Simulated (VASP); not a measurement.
# CdO2 (P-6m2) in VASP: further runs

The runs below take CdO2 through single point, relaxation of cell and atoms, with PBEsol, r2SCAN+rVV10.

Everything below comes from runs of VASP 6.6.1. Logs are shortened: lines on timing, memory, paths and dates and some standing lists are left out, and cuts for length are marked.

### Step 1. The cell of the first run

It takes space group P-6m2 (No. 187, hexagonal). The conventional cell has a = 2.821 Å, b = 2.821 Å, c = 6.287 Å, α = 90.00°, β = 90.00°, γ = 120.00°. Within 3.7 Å of Cd (site symmetry -6m2) lie 6 Cd at 2.82 Å and 6 O at 3.01 Å. O (site symmetry 3m) has 1 O at 1.24 Å within 1.7 Å.

### Step 2. Single point, PBEsol

Contents of INCAR:

```
ALGO = Normal
EDIFF = 1E-7
ENCUT = 520
GGA = PS
ISIF = 2
ISMEAR = -1
LASPH = T
LCHARG = F
LREAL = F
LWAVE = F
NBANDS = 19
NELM = 80
PREC = Accurate
SIGMA = 0.03
```

Contents of KPOINTS:

```
k-points
0
Gamma
  12 12 2
```

Contents of POSCAR:

```
CdO2
1.0
    2.8214824262      0.0000000000      0.0000000000
   -1.4107412131      2.4434754574      0.0000000000
    0.0000000000      0.0000000000      6.2872811709
Cd O
1 2
Direct
    0.0000000000      0.0000000000      0.0000000000
    0.3333333333      0.6666666667      0.4016913582
    0.3333333333      0.6666666667      0.5983086418
```

Potentials or basis: VASP PAW PBE potentials, release 64 (Cd, O).

Started as:

```
cat potpaw_PBE.64/Cd/POTCAR potpaw_PBE.64/O/POTCAR > POTCAR
mpirun -np 1 vasp_std > vasp.out
```

OUTCAR:

```text
EDIFF = 1E-7
   ENCUT = 520
   GGA = PS
   ISIF = 2
   ISMEAR = -1
   LASPH = T
   LREAL = F
   NELM = 80
   PREC = Accurate

 ion  position               nearest neighbor table
   1  0.000  0.000  0.000-
   2  0.333  0.667  0.402-   3 1.24
   3  0.333  0.667  0.598-   2 1.24

  LATTYP: Found a hexagonal cell.
 ALAT       =     2.8214824262
 C/A-ratio  =     2.2283609185

  Lattice vectors:

 A1 = (   2.8214824262,   0.0000000000,   0.0000000000)
 A2 = (  -1.4107412131,   2.4434754574,   0.0000000000)
 A3 = (   0.0000000000,   0.0000000000,   6.2872811709)

Analysis of symmetry for initial positions (statically):
=====================================================================
 Subroutine PRICEL returns:
 Original cell was already a primitive cell.

 Routine SETGRP: Setting up the symmetry group for a
 hexagonal supercell.

 Subroutine GETGRP returns: Found 12 space group operations
 (whereof 12 operations were pure point group operations)
 out of a pool of 24 trial point group operations.

The static configuration has the point symmetry D_3h.

Analysis of symmetry for dynamics (positions and initial velocities):
=====================================================================
 Subroutine PRICEL returns:
 Original cell was already a primitive cell.

 Routine SETGRP: Setting up the symmetry group for a
 hexagonal supercell.

 Subroutine GETGRP returns: Found 12 space group operations
 (whereof 12 operations were pure point group operations)
 out of a pool of 24 trial point group operations.

The dynamic configuration has the point symmetry D_3h.

 Subroutine INISYM returns: Found 12 space group operations
 (whereof 12 operations are pure point group operations),
 and found     1 'primitive' translations

----------------------------------------------------------------------------------------

                                     Primitive cell

  volume of cell :      43.3459

  direct lattice vectors                    reciprocal lattice vectors
     2.821482426  0.000000000  0.000000000     0.354423615  0.204626569  0.000000000
    -1.410741213  2.443475457  0.000000000     0.000000000  0.409253139  0.000000000
     0.000000000  0.000000000  6.287281171     0.000000000  0.000000000  0.159051261

  length of vectors
     2.821482426  2.821482426  6.287281171     0.409253139  0.409253139  0.159051261

  position of ions in fractional coordinates (direct lattice)
     0.000000000  0.000000000  0.000000000
     0.333333333  0.666666667  0.401691358
     0.333333333  0.666666667  0.598308642

  ion indices of the primitive-cell ions
   primitive index   ion index
                 1           1
                 2           2
                 3           3

----------------------------------------------------------------------------------------

 KPOINTS: k-points

Automatic generation of k-mesh.
 Grid dimensions read from file:
 generate k-points for:   12   12    2

 Generating k-lattice:

  Cartesian coordinates                     Fractional coordinates (reciprocal lattice)
     0.029535301  0.017052214  0.000000000     0.083333333  0.000000000  0.000000000
     0.000000000  0.034104428  0.000000000     0.000000000  0.083333333  0.000000000
     0.000000000  0.000000000  0.079525631     0.000000000  0.000000000  0.500000000

  Length of vectors
     0.034104428  0.034104428  0.079525631

  Shift w.r.t. Gamma in fractional coordinates (k-lattice)
     0.000000000  0.000000000  0.000000000

 Subroutine IBZKPT returns following result:
 ===========================================

 Found     38 irreducible k-points:

 Following reciprocal coordinates:
            Coordinates               Weight
  0.000000  0.000000  0.000000      1.000000
  0.083333  0.000000  0.000000      6.000000
  0.166667  0.000000  0.000000      6.000000
  0.250000  0.000000  0.000000      6.000000
  0.333333  0.000000  0.000000      6.000000
  0.416667  0.000000  0.000000      6.000000
[... 16 lines left out ...]
  0.250000  0.000000  0.500000      6.000000
  0.333333  0.000000  0.500000      6.000000
 [... further k-points ...]
   k-points           NKPTS =     38   k-points in BZ     NKDIM =     38   number of bands    NBANDS=     19
   number of dos      NEDOS =    301   number of ions     NIONS =      3
   total plane-waves  NPLWV =  27648
   dimension x,y,z NGX =    24 NGY =   24 NGZ =   48
   dimension x,y,z NGXF=    48 NGYF=   48 NGZF=   96
   ions per type =               1   2
   NGX,Y,Z   is equivalent  to a cutoff of  14.14, 14.14, 12.69 a.u.
   NGXF,Y,Z  is equivalent  to a cutoff of  28.28, 28.28, 25.38 a.u.
 SYSTEM =  unknown system
   PREC   = accura    normal or accurate (medium, high low for compatibility)
   ISTART =      0    job   : 0-new  1-cont  2-samecut
   ICHARG =      2    charge: 1-file 2-atom 10-const
   ISPIN  =      1    spin polarized calculation?
   LNONCOLLINEAR =      F non collinear calculations
   LSORBIT =      F    spin-orbit coupling
   LASPH  =      T    aspherical Exc in radial PAW
   ENCUT  =  520.0 eV  38.22 Ry    6.18 a.u.   5.25  5.25 11.69*2*pi/ulx,y,z
   NELM   =     80;   NELMIN=  2; NELMDL= -5     # of ELM steps
   EDIFF  = 0.1E-06   stopping-criterion for ELM
   LREAL  =      F    real-space projection
   EDIFFG = 0.1E-05   stopping-criterion for IOM
   NSW    =      0    number of steps for IOM
   IBRION =     -1    ionic relax: 0-MD 1-quasi-New 2-CG
   NFREE  =      0    steps in history (QN), initial steepest desc. (CG)
   ISIF   =      2    stress and relaxation
   ISYM   =      2    0-nonsym 1-usesym 2-fastsym
   POTIM  = 0.5000    time-step for ionic-motion
   TEBEG  =    0.0;   TEEND  =   0.0 temperature during run
   PSTRESS=    0.0 pullay stress
   NELECT =      24.0000    total number of electrons
   NUPDOWN=      -1.0000    fix difference up-down
   EMIN   =  10.00;   EMAX   =-10.00  energy-range for DOS
   EFERMI =   0.00;   METHOD = LEGACY
   ISMEAR =    -1;   SIGMA  =   0.03  broadening in eV -4-tet -1-fermi 0-gaus
   EFERMI_NEDOS =   21; number of points for ismear=-14 and -15
   IALGO  =     38    algorithm
   IMIX   =      4    mixing-type and parameters
     AMIX     =   0.40;   BMIX     =  1.00
     AMIX_MAG =   1.60;   BMIX_MAG =  1.00
  volume/ion in A,a.u.               =      14.45        97.50
  Fermi-wavevector in a.u.,A,eV,Ry     =   1.344299  2.540357 24.587626  1.807140
  Thomas-Fermi vector in A             =   2.472304
   LORBIT       =      0    0 simple, 1 ext, 2 COOP (PROOUT), +10 PAW based schemes
   GGA     = PS    functional components
   LHFCALC =     F    Hartree Fock is set to
   AEXX    =    0.0000 exact exchange contribution
   IVDW    =     0    specifies the selected vdW correction
   LEPSILON=     F    determine dielectric tensor
   LRPA    =     F    only Hartree local field effects (RPA)
 non-spin polarized calculation
  energy-cutoff  :      520.00
  volume of cell :       43.35
 maximum number of plane-waves:      1180
 NGX is ok and might be reduce to    24

 number of electron      24.0000008 magnetization

 Free energy of the ion-electron system (eV)
  ---------------------------------------------------
  ext. energy  EPLUGINS =         0.00000000
  ---------------------------------------------------
  free energy    TOTEN  =       -11.33683647 eV

  energy without entropy =      -11.32882559  energy(sigma->0) =      -11.33283103

 E-fermi :   1.5605     XC(G=0): -10.5285

 val. band max:        1.5530583713   @ k =   0.0833   0.0833   0.0000
 cond. band min:       1.5609338608   @ k =   0.2500   0.1667   0.5000
 fundamental gap:      0.0078754895
 Fermi energy:         1.5605441283

 k-point     1 :       0.0000    0.0000    0.0000
  band No.  band energies     occupation
      1     -24.9073      2.00000
      2     -13.2896      2.00000
      3      -7.9993      2.00000
      4      -7.3797      2.00000
      5      -7.1506      2.00000
      6      -7.1506      2.00000
[... 11 lines left out ...]
     18      17.1892      0.00000
     19      18.9420      0.00000

 k-point     2 :       0.0833    0.0000    0.0000
  band No.  band energies     occupation
      1     -24.8804      2.00000
      2     -13.2449      2.00000
      3      -7.8764      2.00000
      4      -7.3421      2.00000
      5      -7.1817      2.00000
      6      -7.0645      2.00000
[... 11 lines left out ...]
     18      17.3781      0.00000
     19      18.0087      0.00000

 k-point     3 :       0.1667    0.0000    0.0000
  band No.  band energies     occupation
      1     -24.8060      2.00000
      2     -13.1206      2.00000
      3      -7.6689      2.00000
      4      -7.2728      2.00000
      5      -7.1047      2.00000
      6      -6.8232      2.00000
[... 11 lines left out ...]
     18      16.7620      0.00000
     19      17.8656      0.00000

 k-point     4 :       0.2500    0.0000    0.0000
  band No.  band energies     occupation
      1     -24.7018      2.00000
      2     -12.9436      2.00000
      3      -7.7531      2.00000
      4      -7.1140      2.00000
      5      -6.7719      2.00000
      6      -6.7182      2.00000
[... 11 lines left out ...]
     18      16.6594      0.00000
     19      17.0172      0.00000

 k-point     5 :       0.3333    0.0000    0.0000
  band No.  band energies     occupation
      1     -24.5950      2.00000
      2     -12.7572      2.00000
      3      -7.9415      2.00000
      4      -7.0212      2.00000
      5      -6.9516      2.00000
      6      -6.3697      2.00000
[... 11 lines left out ...]
     18      15.3226      0.00000
     19      15.7707      0.00000

 k-point     6 :       0.4167    0.0000    0.0000
  band No.  band energies     occupation
      1     -24.5152      2.00000
      2     -12.6142      2.00000
      3      -8.0877      2.00000
      4      -7.1928      2.00000
      5      -6.8483      2.00000
      6      -6.4099      2.00000
[... 11 lines left out ...]
     18      14.4409      0.00000
     19      14.5074      0.00000

 k-point     7 :       0.5000    0.0000    0.0000
  band No.  band energies     occupation
      1     -24.4856      2.00000
      2     -12.5603      2.00000
      3      -8.1415      2.00000
      4      -7.2536      2.00000
      5      -6.8211      2.00000
      6      -6.4245      2.00000
[... 11 lines left out ...]
     18      14.1014      0.00000
     19      14.1317      0.00000

 k-point     8 :       0.0833    0.0833    0.0000
  band No.  band energies     occupation
      1     -24.8297      2.00000
      2     -13.1605      2.00000
      3      -7.6743      2.00000
      4      -7.3090      2.00000
      5      -7.2113      2.00000
      6      -6.8652      2.00000
[... 256 lines left out ...]
 k-point    20 :       0.0000    0.0000    0.5000
  band No.  band energies     occupation
      1     -24.9069      2.00000
      2     -13.3431      2.00000
      3      -7.9570      2.00000
      4      -7.1500      2.00000
      5      -7.1500      2.00000
      6      -6.8854      2.00000
[... 11 lines left out ...]
     18      19.1275      0.00000
     19      21.4396      0.00000

 k-point    21 :       0.0833    0.0000    0.5000
  band No.  band energies     occupation
      1     -24.8799      2.00000
      2     -13.2944      2.00000
      3      -7.8457      2.00000
      4      -7.1875      2.00000
      5      -7.0638      2.00000
      6      -6.9236      2.00000
[... 11 lines left out ...]
     18      18.3002      0.00000
     19      20.1140      0.00000

 k-point    22 :       0.1667    0.0000    0.5000
  band No.  band energies     occupation
      1     -24.8054      2.00000
      2     -13.1588      2.00000
      3      -7.6552      2.00000
      4      -7.1868      2.00000
      5      -7.0393      2.00000
      6      -6.8224      2.00000
[... 11 lines left out ...]
     18      15.7265      0.00000
     19      18.1005      0.00000

 k-point    23 :       0.2500    0.0000    0.5000
  band No.  band energies     occupation
      1     -24.7013      2.00000
      2     -12.9665      2.00000
      3      -7.7347      2.00000
      4      -7.2085      2.00000
      5      -6.8865      2.00000
      6      -6.4771      2.00000
[... 11 lines left out ...]
     18      15.1836      0.00000
     19      16.1030      0.00000

 k-point    24 :       0.3333    0.0000    0.5000
  band No.  band energies     occupation
      1     -24.5948      2.00000
      2     -12.7651      2.00000
      3      -7.9193      2.00000
      4      -7.3765      2.00000
      5      -6.5488      2.00000
      6      -6.3770      2.00000
[... 11 lines left out ...]
     18      14.5495      0.00000
     19      15.5632      0.00000

 [... further k-points ...]
[... 5 lines left out ...]
  --------------------------------------------------------------------------------------
  -------------------------------------------------------------------------------------
  Total        0.0540210      0.0540210      1.2684598      0.0000000      0.0000000      0.0000000
  in kB        1.9967571      1.9967571     46.8855585      0.0000000      0.0000000      0.0000000
  external PRESSURE =      16.9596909 kB  Pullay stress =       0.0000000 kB

 VOLUME and BASIS-vectors are now :
 -----------------------------------------------------------------------------
  energy-cutoff  :      520.00
  volume of cell :       43.35
      direct lattice vectors                 reciprocal lattice vectors
     2.821482426  0.000000000  0.000000000     0.354423615  0.204626569  0.000000000
    -1.410741213  2.443475457  0.000000000     0.000000000  0.409253139  0.000000000
     0.000000000  0.000000000  6.287281171     0.000000000  0.000000000  0.159051261

 POSITION                                       TOTAL-FORCE (eV/Angst)
 -----------------------------------------------------------------------------------
      0.00000      0.00000      0.00000         0.000000      0.000000      0.000000
     -0.00000      1.62898      2.52555         0.000000      0.000000     -1.090095
     -0.00000      1.62898      3.76173        -0.000000     -0.000000      1.090095
 -----------------------------------------------------------------------------------
    total drift:                                0.000000     -0.000000     -0.000000

  FREE ENERGIE OF THE ION-ELECTRON SYSTEM (eV)
  ---------------------------------------------------
  free  energy   TOTEN  =       -11.3368364677 eV

  energy  without entropy=      -11.3288255880  energy(sigma->0) =      -11.33283103
```

It took 14 s on 1 thread of Intel Xeon 6975P-C (Granite Rapids), shared host; peak memory 0.18 GiB.

Results:

- Free energy: -11.3368 eV
- Pressure: 1.7 GPa
- Largest force: 1.090 eV/Å
- Band gap on the k mesh: zero (bands 12 and 13 overlap by 0.90 eV)

Forces on the atoms (eV/Å):
```
Cd   0.000  0.000  0.000
O    0.000  0.000 -1.090
O    0.000  0.000  1.090
```

Levels at points of the mesh, in eV from the Fermi level:
```csv
k point,band 9,band 10,band 11,band 12,band 13,band 14,band 15,band 16
"(0.00, 0.00, 0.00)",-5.62,-5.62,-4.60,0.61,0.61,1.24,8.26,10.28
"(0.50, 0.00, 0.00)",-7.28,-6.13,-1.69,0.19,0.21,2.27,6.89,8.70
"(0.00, 0.00, 0.50)",-5.63,-5.62,-5.62,0.61,0.61,2.52,8.74,8.75
"(0.50, 0.00, 0.50)",-7.23,-6.11,-1.86,0.08,0.19,2.59,6.79,9.44
```

Caveat: the k points lie up to 0.50 Å⁻¹ apart, too coarse for converged energies and pressures of a metal; the standard files for N, O and F lose accuracy on very short bonds; the PAW data sets were made with another functional, which shifts forces and pressure a little.

[end of part 1 of 2]

The gap in the log of VASP goes by the Fermi energy; the results here count the filled bands.